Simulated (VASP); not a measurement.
# MgI2 (P1) in VASP: single point with r2SCAN

Aim: the single point of MgI2 with r2SCAN.

Program: VASP 6.6.1. These are calculated values, not measurements. Logs are shortened: lines on timing, memory, paths and dates and some standing lists are left out, and cuts for length are marked.

### Step 1. The cell of the first run

The typed cell holds 3 atoms: a = 5.302 Å, b = 5.302 Å, c = 5.302 Å, α = 60.00°, β = 60.00°, γ = 60.00°.

### Step 2. Single point, r2SCAN

The input, POSCAR:

```
MgI2
1.0
    0.0000000000      3.7491410000      3.7491410000
    3.7491410000      0.0000000000      3.7491410000
    3.7491410000      3.7491410000      0.0000000000
Mg I
1 2
Direct
   -0.0068686400     -0.0032912873     -0.0087909470
    0.2497646794      0.2557551183      0.2458771223
    0.7557340468      0.7457141516      0.7550648268
```

The input, INCAR.step1:

```
PREC = Accurate
ENCUT = 520
ISMEAR = -1
SIGMA = 0.02
LREAL = False
LASPH = True
NELM = 60
NBANDS = 15
GGA = PE
ALGO = Normal
EDIFF = 1E-4
LWAVE = True
LCHARG = False
```

The input, INCAR.step2:

```
PREC = Accurate
ENCUT = 520
EDIFF = 1E-6
ISMEAR = -1
SIGMA = 0.02
LREAL = False
LASPH = True
NELM = 60
ALGO = Normal
ISIF = 2
LWAVE = False
LCHARG = False
METAGGA = R2SCAN
LMIXTAU = True
NBANDS = 15
ISTART = 1
```

The input, KPOINTS:

```
regular mesh
0
Gamma
  4 4 4
```

Potentials or basis: VASP PAW PBE potentials, release 64 (Mg, I).

The run is started by

```
$ cat potpaw_PBE.64/Mg/POTCAR potpaw_PBE.64/I/POTCAR > POTCAR
$ cp INCAR.step1 INCAR
$ mpirun -np 1 vasp_std > vasp.out
$ cp INCAR.step2 INCAR
$ mpirun -np 1 vasp_std > vasp.out
```

OUTCAR:

```text
PREC = Accurate
   ENCUT = 520
   EDIFF = 1E-6
   ISMEAR = -1
   LREAL = False
   LASPH = True
   NELM = 60
   ISIF = 2
   METAGGA = R2SCAN
   ISTART = 1

 ion  position               nearest neighbor table
   1  0.993  0.997  0.991-   3 3.14   2 3.21   2 3.22   2 3.23   3 3.24   3 3.30   3 3.31   2 3.33

   2  0.250  0.256  0.246-   1 3.21   1 3.22   1 3.23   1 3.33
   3  0.756  0.746  0.755-   1 3.14   1 3.24   1 3.30   1 3.31

  LATTYP: Found a face centered cubic cell.
 ALAT       =     7.4982820000

  Lattice vectors:

 A1 = (   0.0000000000,   3.7491410000,   3.7491410000)
 A2 = (   3.7491410000,   0.0000000000,   3.7491410000)
 A3 = (   3.7491410000,   3.7491410000,   0.0000000000)

Analysis of symmetry for initial positions (statically):
=====================================================================
 Subroutine PRICEL returns:
 Original cell was already a primitive cell.

 Routine SETGRP: Setting up the symmetry group for a
 face centered cubic supercell.

 Subroutine GETGRP returns: Found  1 space group operations
 (whereof  1 operations were pure point group operations)
 out of a pool of 48 trial point group operations.

The static configuration has the point symmetry C_1 .

Analysis of symmetry for dynamics (positions and initial velocities):
=====================================================================
 Subroutine PRICEL returns:
 Original cell was already a primitive cell.

 Routine SETGRP: Setting up the symmetry group for a
 face centered cubic supercell.

 Subroutine GETGRP returns: Found  1 space group operations
 (whereof  1 operations were pure point group operations)
 out of a pool of 48 trial point group operations.

The dynamic configuration has the point symmetry C_1 .

 Subroutine INISYM returns: Found  1 space group operations
 (whereof  1 operations are pure point group operations),
 and found     1 'primitive' translations

----------------------------------------------------------------------------------------

                                     Primitive cell

  volume of cell :     105.3963

  direct lattice vectors                    reciprocal lattice vectors
     0.000000000  3.749141000  3.749141000    -0.133363883  0.133363883  0.133363883
     3.749141000  0.000000000  3.749141000     0.133363883 -0.133363883  0.133363883
     3.749141000  3.749141000  0.000000000     0.133363883  0.133363883 -0.133363883

  length of vectors
     5.302086049  5.302086049  5.302086049     0.230993020  0.230993020  0.230993020

  position of ions in fractional coordinates (direct lattice)
[... 94 lines left out ...]
   EMIN   =  10.00;   EMAX   =-10.00  energy-range for DOS
   EFERMI =   0.00;   METHOD = LEGACY
   ISMEAR =    -1;   SIGMA  =   0.02  broadening in eV -4-tet -1-fermi 0-gaus
   EFERMI_NEDOS =   21; number of points for ismear=-14 and -15
   IALGO  =     38    algorithm
   IMIX   =      4    mixing-type and parameters
     AMIX     =   0.40;   BMIX     =  1.00
     AMIX_MAG =   1.60;   BMIX_MAG =  1.00
  volume/ion in A,a.u.               =      35.13       237.08
  Fermi-wavevector in a.u.,A,eV,Ry     =   0.873319  1.650334 10.376981  0.762687
  Thomas-Fermi vector in A             =   1.992693
   LORBIT       =      0    0 simple, 1 ext, 2 COOP (PROOUT), +10 PAW based schemes
   METAGGA = R2SCAN    functional components
   LHFCALC =     F    Hartree Fock is set to
   AEXX    =    0.0000 exact exchange contribution
   IVDW    =     0    specifies the selected vdW correction
   LEPSILON=     F    determine dielectric tensor
   LRPA    =     F    only Hartree local field effects (RPA)
 non-spin polarized calculation
  energy-cutoff  :      520.00
  volume of cell :      105.40
 maximum number of plane-waves:      2874
   NGX = 19   NGY = 19   NGZ = 19

 number of electron      16.0000000 magnetization

 Free energy of the ion-electron system (eV)
  ---------------------------------------------------
  ext. energy  EPLUGINS =         0.00000000
  ---------------------------------------------------
  free energy    TOTEN  =       -55.45321603 eV

  energy without entropy =      -55.45321603  energy(sigma->0) =      -55.45321603

 E-fermi :   3.5219     XC(G=0):  -8.5032

 val. band max:        3.1104455871   @ k =   0.5000   0.0000   0.5000
 cond. band min:       4.4157660455   @ k =   0.0000   0.0000   0.0000
 fundamental gap:      1.3053204585
 Fermi energy:         3.5218849658

 k-point     1 :       0.0000    0.0000    0.0000
  band No.  band energies     occupation
      1     -10.2796      2.00000
      2      -8.5771      2.00000
      3       0.0098      2.00000
      4       0.0192      2.00000
      5       0.0355      2.00000
      6       1.8847      2.00000
      7       1.9489      2.00000
      8       1.9916      2.00000
      9       4.4158      0.00000
     10       6.5631      0.00000
     11       6.6217      0.00000
     12       6.6931      0.00000
     13       8.8302      0.00000
     14       8.8383      0.00000
[... 401 lines left out ...]
      2      -9.2245      2.00000
      3      -1.2816      2.00000
      4      -0.4990      2.00000
      5      -0.4204      2.00000
      6       1.7473      2.00000
      7       1.9070      2.00000
      8       2.3104      2.00000
      9       5.4426      0.00000
     10       8.2092      0.00000
     11       9.2344      0.00000
     12       9.3340      0.00000
     13       9.8817      0.00000
     14      10.7347      0.00000
     15      11.6481      0.00000

 [... further k-points ...]

------------------------ aborting loop because EDIFF is reached ----------------------------------------

  FORCE on cell =-STRESS in cart. coord.  units (eV):
  Direction    XX          YY          ZZ          XY          YZ          ZX
  --------------------------------------------------------------------------------------
  -------------------------------------------------------------------------------------
  Total        0.0558806      0.1205579      0.0600876      0.0385898      0.0252632     -0.0641723
  in kB        0.8494660      1.8326555      0.9134195      0.5866205      0.3840373     -0.9755125
  external PRESSURE =       1.1985137 kB  Pullay stress =       0.0000000 kB

 VOLUME and BASIS-vectors are now :
 -----------------------------------------------------------------------------
  energy-cutoff  :      520.00
  volume of cell :      105.40
      direct lattice vectors                 reciprocal lattice vectors
     0.000000000  3.749141000  3.749141000    -0.133363883  0.133363883  0.133363883
     3.749141000  0.000000000  3.749141000     0.133363883 -0.133363883  0.133363883
     3.749141000  3.749141000  0.000000000     0.133363883  0.133363883 -0.133363883

 POSITION                                       TOTAL-FORCE (eV/Angst)
 -----------------------------------------------------------------------------------
      7.45298      7.43957      7.46019        -0.008941     -0.017794     -0.008307
      1.88069      1.85823      1.89526         0.001975      0.118136     -0.019680
      5.62663      5.66420      5.62914         0.006966     -0.100342      0.027987
 -----------------------------------------------------------------------------------
    total drift:                                0.000383     -0.000871      0.000583

  FREE ENERGIE OF THE ION-ELECTRON SYSTEM (eV)
  ---------------------------------------------------
  free  energy   TOTEN  =       -55.4532160327 eV

  energy  without entropy=      -55.4532160326  energy(sigma->0) =      -55.45321603
```

OUTCAR.step1:

```text
PREC = Accurate
   ENCUT = 520
   ISMEAR = -1
   LREAL = False
   LASPH = True
   NELM = 60
[... 655 lines left out ...]
      7.45298      7.43957      7.46019        -0.000961     -0.006218     -0.000217
      1.88069      1.85823      1.89526        -0.001082      0.099557     -0.020128
      5.62663      5.66420      5.62914         0.002043     -0.093339      0.020345
 -----------------------------------------------------------------------------------
    total drift:                               -0.000102     -0.000199     -0.000130

  FREE ENERGIE OF THE ION-ELECTRON SYSTEM (eV)
  ---------------------------------------------------
  free  energy   TOTEN  =        -6.3943382049 eV

  energy  without entropy=       -6.3943381923  energy(sigma->0) =       -6.39433820
```

Wall time 3.8 min (1 thread of Intel Xeon Platinum 8259CL at 2.50GHz (Skylake/Cascade Lake), shared host); peak memory 0.28 GiB.

Results:

| Property | Result |
| --- | --- |
| Free energy | -55.4532 eV |
| Pressure | 0.1 GPa |
| Largest force | 0.120 eV/Å |
| Band gap on the k mesh | 1.31 eV (least direct gap 1.49 eV) |

Forces on the atoms (eV/Å):
```
Mg  -0.009 -0.018 -0.008
I    0.002  0.118 -0.020
I    0.007 -0.100  0.028
```

Caveat: the atoms stand as in a frame of molecular dynamics; the structure was generated, so it needn't be the stable form of MgI2; the PAW data sets were made with another functional, which shifts forces and pressure a little; spin-orbit coupling is left out, which moves the levels of the heavy elements. A k mesh can miss the band edges.
